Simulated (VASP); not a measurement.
Runs of VASP 6.6.1 on SrNbO3. The structure is that of space group Pm-3m (No. 221), or close to it. The cells are those of the table. 

| task | cell | k mesh | gap on the mesh (eV) | pressure (GPa) |
| --- | --- | --- | --- | --- |
| single point | a = 4.018 Å, 5 atoms | 10 × 10 × 10 | none | (a) |
| single point | a = 4.018 Å, 5 atoms | 4 × 4 × 4 | none | 0.5 |
| relaxation of cell and atoms | relaxed from a = 4.070 Å, 5 atoms | 10 × 10 × 10 | none | 0.0 |
| single point | a = 4.070 Å, 5 atoms | 4 × 4 × 4 | none | -6.2 |

Alike in all rows: level PBEsol; potentials or basis VASP PAW PBE potentials, release 64 (Sr_sv, Nb_sv, O); no spin polarisation; cutoff (eV) 600; smearing gaussian 0.1 eV.

Task: Fill in the values left out.

Result: (a) -0.2.

Caveats: some runs use coarse meshes; the PAW data sets were made with another functional, which shifts forces and pressure a little; an odd number of electrons without spin polarisation forces a metal; a magnetic or distorted state may lie lower.

A k mesh can miss the band edges, and the runs leave out spin-orbit coupling on Nb, Sr.

A gap of «none» marks levels without a gap at the run's occupations.

Wall-clock times with 5 atoms in the input: PBEsol single point (3 runs), 9.1 to 33 s each; PBEsol cell relaxation, 3.3 min. They ran on one MPI rank of Intel Xeon 6975P-C (Granite Rapids). Launch command: `mpirun -np 1 vasp_std > vasp.out`. This isn't a like-for-like benchmark. The hosts were shared with other jobs, which can slow a run.
